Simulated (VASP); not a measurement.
# SnS2 (P-3m1) in VASP: single point with HSE06

Aim: the single point of SnS2 with HSE06.

All numbers are computed with VASP 6.6.1; they aren't measurements. Logs are shortened: lines on timing, memory, paths and dates and some standing lists are left out, and cuts for length are marked.

### 1 The cell of the first run

Symmetry: P-3m1, No. 164, trigonal system. The conventional cell has a = 3.661 Å, b = 3.661 Å, c = 5.962 Å, α = 90.00°, β = 90.00°, γ = 120.00°. Sn (site symmetry -3m) has 6 S at 2.57 Å within 3.4 Å. Within 3.4 Å of S (site symmetry 3m) lie 3 Sn at 2.57 Å.

### 2 Single point, HSE06

The input, POSCAR:

```
SnS2
1.0
    3.6607548072      0.0000000000      0.0000000000
   -1.8303774036      3.1703066600      0.0000000000
    0.0000000000      0.0000000000      5.9617808626
Sn S
1 2
Direct
    0.0000000000      0.0000000000      0.0000000000
    0.3333333333      0.6666666667      0.2455905356
    0.6666666667      0.3333333333      0.7544094644
```

The input, INCAR.step1:

```
PREC = Accurate
ENCUT = 400
EDIFF = 1E-5
ISMEAR = 0
SIGMA = 0.01
LREAL = False
LASPH = True
NELM = 120
ALGO = Normal
ISIF = 2
LWAVE = True
LCHARG = False
NBANDS = 20
GGA = PE
GGA_COMPAT = False
KPAR = 4
```

The input, INCAR.step2:

```
PREC = Accurate
ENCUT = 400
EDIFF = 1E-6
ISMEAR = 0
SIGMA = 0.01
LREAL = False
LASPH = True
NELM = 120
ALGO = Normal
ISIF = 2
LWAVE = False
LCHARG = False
GGA = PE
LHFCALC = True
HFSCREEN = 0.2079
PRECFOCK = Normal
NBANDS = 20
ISTART = 1
GGA_COMPAT = False
KPAR = 4
```

The input, KPOINTS:

```
regular mesh
0
Gamma
  6 6 4
```

Potentials or basis: VASP PAW PBE potentials, release 64 (Sn_d, S).

Run with:

```sh
$ cat potpaw_PBE.64/Sn_d/POTCAR potpaw_PBE.64/S/POTCAR > POTCAR
$ cp INCAR.step1 INCAR
$ mpirun -np 4 vasp_std > vasp.out
$ cp INCAR.step2 INCAR
$ mpirun -np 4 vasp_std > vasp.out
```

OUTCAR:

```text
PREC = Accurate
   ENCUT = 400
   EDIFF = 1E-6
   ISMEAR = 0
   LREAL = False
   LASPH = True
   NELM = 120
   ISIF = 2
   GGA = PE
   LHFCALC = True
   HFSCREEN = 0.2079
   PRECFOCK = Normal
   ISTART = 1

 ion  position               nearest neighbor table
   1  0.000  0.000  0.000-   2 2.57   3 2.57   2 2.57   3 2.57   3 2.57   2 2.57
   2  0.333  0.667  0.246-   1 2.57   1 2.57   1 2.57
   3  0.667  0.333  0.754-   1 2.57   1 2.57   1 2.57

  LATTYP: Found a hexagonal cell.
 ALAT       =     3.6607548072
 C/A-ratio  =     1.6285660135

  Lattice vectors:

 A1 = (   3.6607548072,   0.0000000000,   0.0000000000)
 A2 = (  -1.8303774036,   3.1703066600,   0.0000000000)
 A3 = (   0.0000000000,   0.0000000000,   5.9617808626)

Analysis of symmetry for initial positions (statically):
=====================================================================
 Subroutine PRICEL returns:
 Original cell was already a primitive cell.

 Routine SETGRP: Setting up the symmetry group for a
 hexagonal supercell.

 Subroutine GETGRP returns: Found 12 space group operations
 (whereof 12 operations were pure point group operations)
 out of a pool of 24 trial point group operations.

The static configuration has the point symmetry D_3d.

Analysis of symmetry for dynamics (positions and initial velocities):
=====================================================================
 Subroutine PRICEL returns:
 Original cell was already a primitive cell.

 Routine SETGRP: Setting up the symmetry group for a
 hexagonal supercell.

 Subroutine GETGRP returns: Found 12 space group operations
 (whereof 12 operations were pure point group operations)
 out of a pool of 24 trial point group operations.

The dynamic configuration has the point symmetry D_3d.

 Subroutine INISYM returns: Found 12 space group operations
 (whereof 12 operations are pure point group operations),
 and found     1 'primitive' translations

----------------------------------------------------------------------------------------

                                     Primitive cell

  volume of cell :      69.1907

  direct lattice vectors                    reciprocal lattice vectors
     3.660754807  0.000000000  0.000000000     0.273167708  0.157713450  0.000000000
    -1.830377404  3.170306660  0.000000000     0.000000000  0.315426899  0.000000000
     0.000000000  0.000000000  5.961780863     0.000000000  0.000000000  0.167735115

  length of vectors
     3.660754807  3.660754807  5.961780863     0.315426899  0.315426899  0.167735115

  position of ions in fractional coordinates (direct lattice)
     0.000000000  0.000000000  0.000000000
     0.333333333  0.666666667  0.245590536
     0.666666667  0.333333333  0.754409464

  ion indices of the primitive-cell ions
   primitive index   ion index
                 1           1
                 2           2
                 3           3

----------------------------------------------------------------------------------------

 KPOINTS: regular mesh

Automatic generation of k-mesh.
 Grid dimensions read from file:
 generate k-points for:    6    6    4

 Generating k-lattice:

  Cartesian coordinates                     Fractional coordinates (reciprocal lattice)
     0.045527951  0.026285575  0.000000000     0.166666667 -0.000000000  0.000000000
     0.000000000  0.052571150  0.000000000     0.000000000  0.166666667  0.000000000
     0.000000000  0.000000000  0.041933779     0.000000000  0.000000000  0.250000000

  Length of vectors
     0.052571150  0.052571150  0.041933779

  Shift w.r.t. Gamma in fractional coordinates (k-lattice)
     0.000000000  0.000000000  0.000000000

 Subroutine IBZKPT returns following result:
 ===========================================

 Found     24 irreducible k-points:

 Following reciprocal coordinates:
            Coordinates               Weight
  0.000000  0.000000  0.000000      1.000000
  0.166667 -0.000000  0.000000      6.000000
  0.333333  0.000000  0.000000      6.000000
  0.500000  0.000000  0.000000      3.000000
  0.166667  0.166667  0.000000      6.000000
  0.333333  0.166667  0.000000     12.000000
[... 16 lines left out ...]
  0.333333  0.166667  0.500000     12.000000
  0.333333  0.333333  0.500000      2.000000
   k-points           NKPTS =     24   k-points in BZ     NKDIM =    144   number of bands    NBANDS=     20
   number of dos      NEDOS =    301   number of ions     NIONS =      3
   total plane-waves  NPLWV =  23040
   dimension x,y,z NGX =    24 NGY =   24 NGZ =   40
   dimension x,y,z NGXF=    48 NGYF=   48 NGZF=   80
   ions per type =               1   2
   NGX,Y,Z   is equivalent  to a cutoff of  10.90, 10.90, 11.15 a.u.
   NGXF,Y,Z  is equivalent  to a cutoff of  21.80, 21.80, 22.31 a.u.
 SYSTEM =  unknown system
   PREC   = accura    normal or accurate (medium, high low for compatibility)
   ISTART =      1    job   : 0-new  1-cont  2-samecut
   ICHARG =      0    charge: 1-file 2-atom 10-const
   ISPIN  =      1    spin polarized calculation?
   LNONCOLLINEAR =      F non collinear calculations
   LSORBIT =      F    spin-orbit coupling
   LASPH  =      T    aspherical Exc in radial PAW
   ENCUT  =  400.0 eV  29.40 Ry    5.42 a.u.   5.97  5.97  9.72*2*pi/ulx,y,z
   NELM   =    120;   NELMIN=  2; NELMDL=  0     # of ELM steps
   EDIFF  = 0.1E-05   stopping-criterion for ELM
   LREAL  =      F    real-space projection
   EDIFFG = 0.1E-04   stopping-criterion for IOM
   NSW    =      0    number of steps for IOM
   IBRION =     -1    ionic relax: 0-MD 1-quasi-New 2-CG
   NFREE  =      0    steps in history (QN), initial steepest desc. (CG)
   ISIF   =      2    stress and relaxation
   ISYM   =      3    0-nonsym 1-usesym 2-fastsym
   POTIM  = 0.5000    time-step for ionic-motion
   TEBEG  =    0.0;   TEEND  =   0.0 temperature during run
   PSTRESS=    0.0 pullay stress
   NELECT =      26.0000    total number of electrons
   NUPDOWN=      -1.0000    fix difference up-down
   EMIN   =  10.00;   EMAX   =-10.00  energy-range for DOS
   EFERMI =   0.00;   METHOD = LEGACY
   ISMEAR =     0;   SIGMA  =   0.01  broadening in eV -4-tet -1-fermi 0-gaus
   EFERMI_NEDOS =   21; number of points for ismear=-14 and -15
   IALGO  =     38    algorithm
   IMIX   =      1    mixing-type and parameters
     AMIX     =   0.40;   BMIX     =  1.00
     AMIX_MAG =   1.60;   BMIX_MAG =  1.00
  volume/ion in A,a.u.               =      23.06       155.64
  Fermi-wavevector in a.u.,A,eV,Ry     =   1.181363  2.232452 18.988538  1.395618
  Thomas-Fermi vector in A             =   2.317638
   LORBIT       =      0    0 simple, 1 ext, 2 COOP (PROOUT), +10 PAW based schemes
   GGA     = PE    functional components
   LHFCALC =     T    Hartree Fock is set to
   PRECFOCK=normal    Normal, Fast or Accurate (Low or Medium for compatibility)
   ENCUT4O =  -1.0   cutoff for four orbital integrals eV
   NKREDX  =     1    reduce k-point grid by
   NKREDY  =     1    reduce k-point grid by
   NKREDZ  =     1    reduce k-point grid by
   AEXX    =    0.2500 exact exchange contribution
   HFSCREEN=    0.2079 screening length (either q_TF or 0.3 A-1)
   HFSCREENC=   0.2079 screening length for correlation (either q_TF or 0.3 A-1)
   ENCUTFOCK=  -1.0 apply spherical cutoff to Coloumb kernel
   IVDW    =     0    specifies the selected vdW correction
   LEPSILON=     F    determine dielectric tensor
   LRPA    =     F    only Hartree local field effects (RPA)
 non-spin polarized calculation
 Gauss-broadening in eV      SIGMA  =   0.01
  energy-cutoff  :      400.00
  volume of cell :       69.19
 maximum number of plane-waves:      1272
  NGX = 18; NGY = 18; NGZ = 30

 number of electron      26.0000001 magnetization

 Free energy of the ion-electron system (eV)
  ---------------------------------------------------
  ext. energy  EPLUGINS =         0.00000000
  ---------------------------------------------------
  free energy    TOTEN  =       -16.19005628 eV

  energy without entropy =      -16.19005628  energy(sigma->0) =      -16.19005628

 E-fermi :   3.8967     XC(G=0):  -7.8964

 val. band max:        3.7671278439   @ k =   0.0000   0.0000   0.0000
 cond. band min:       6.1632418772   @ k =   0.5000   0.0000   0.2500
 fundamental gap:      2.3961140332
 Fermi energy:         3.8967024760

 k-point     1 :       0.0000    0.0000    0.0000
  band No.  band energies     occupation
      1     -19.0278      2.00000
      2     -19.0278      2.00000
      3     -18.9665      2.00000
      4     -18.9406      2.00000
      5     -18.9406      2.00000
      6     -11.2526      2.00000
[... 12 lines left out ...]
     19      14.5258      0.00000
     20      14.5258      0.00000

 k-point     2 :       0.1667   -0.0000    0.0000
  band No.  band energies     occupation
      1     -19.0483      2.00000
      2     -19.0161      2.00000
      3     -18.9570      2.00000
      4     -18.9461      2.00000
      5     -18.9362      2.00000
      6     -10.9217      2.00000
[... 12 lines left out ...]
     19      14.0200      0.00000
     20      14.8512      0.00000

 k-point     3 :       0.3333    0.0000    0.0000
  band No.  band energies     occupation
      1     -19.0930      2.00000
      2     -19.0028      2.00000
      3     -18.9679      2.00000
      4     -18.9231      2.00000
      5     -18.9167      2.00000
      6     -10.0236      2.00000
[... 12 lines left out ...]
     19      14.3804      0.00000
     20      15.3371      0.00000

 k-point     4 :       0.5000    0.0000    0.0000
  band No.  band energies     occupation
      1     -19.1159      2.00000
      2     -19.0006      2.00000
      3     -18.9751      2.00000
      4     -18.9091      2.00000
      5     -18.9022      2.00000
      6      -9.2185      2.00000
[... 429 lines left out ...]
 k-point    23 :       0.3333    0.1667    0.5000
  band No.  band energies     occupation
      1     -19.0941      2.00000
      2     -19.0188      2.00000
      3     -18.9615      2.00000
      4     -18.9233      2.00000
      5     -18.9066      2.00000
      6      -9.2086      2.00000
[... 12 lines left out ...]
     19      14.2769      0.00000
     20      15.2535      0.00000

 k-point    24 :       0.3333    0.3333    0.5000
  band No.  band energies     occupation
      1     -19.0596      2.00000
      2     -19.0596      2.00000
      3     -18.9353      2.00000
      4     -18.9353      2.00000
      5     -18.9153      2.00000
      6      -8.6038      2.00000
[... 12 lines left out ...]
     19      14.5623      0.00000
     20      14.6375      0.00000

------------------------ aborting loop because EDIFF is reached ----------------------------------------

  FORCE on cell =-STRESS in cart. coord.  units (eV):
  Direction    XX          YY          ZZ          XY          YZ          ZX
  --------------------------------------------------------------------------------------
  -------------------------------------------------------------------------------------
  Total       -0.1257163     -0.1257163     -0.0976495      0.0000000     -0.0000000      0.0000000
  in kB       -2.9110806     -2.9110806     -2.2611671      0.0000000     -0.0000000      0.0000000
  external PRESSURE =      -2.6944428 kB  Pullay stress =       0.0000000 kB

 VOLUME and BASIS-vectors are now :
 -----------------------------------------------------------------------------
  energy-cutoff  :      400.00
  volume of cell :       69.19
      direct lattice vectors                 reciprocal lattice vectors
     3.660754807  0.000000000  0.000000000     0.273167708  0.157713450  0.000000000
    -1.830377404  3.170306660  0.000000000     0.000000000  0.315426899  0.000000000
     0.000000000  0.000000000  5.961780863     0.000000000  0.000000000  0.167735115

 POSITION                                       TOTAL-FORCE (eV/Angst)
 -----------------------------------------------------------------------------------
      0.00000      0.00000      0.00000         0.000000      0.000000      0.000000
     -0.00000      2.11354      1.46416         0.000000     -0.000000     -0.272444
      1.83038      1.05677      4.49762        -0.000000      0.000000      0.272444
 -----------------------------------------------------------------------------------
    total drift:                               -0.000001      0.000000     -0.000003

  FREE ENERGIE OF THE ION-ELECTRON SYSTEM (eV)
  ---------------------------------------------------
  free  energy   TOTEN  =       -16.1900562753 eV

  energy  without entropy=      -16.1900562753  energy(sigma->0) =      -16.19005628
```

It took 11 min on 4 MPI ranks of Intel Xeon Platinum 8488C (Sapphire Rapids), shared host; peak memory 0.27 GiB.

Results:

| Property | Result |
| --- | --- |
| Free energy | -16.1901 eV |
| Pressure | -0.3 GPa |
| Largest force | 0.272 eV/Å |
| Band gap on the k mesh | 2.40 eV (least direct gap 2.76 eV) |

Forces in eV/Å, atoms in the order of the input:
```
Sn   0.000  0.000  0.000
S    0.000  0.000 -0.272
S    0.000  0.000  0.272
```

Caveat: the PAW data sets were made with another functional, which shifts forces and pressure a little; spin-orbit coupling is left out, which moves the levels of the heavy elements; this functional lacks dispersion, which binds layers or chains, so the pressure and a relaxed spacing across them are unreliable.
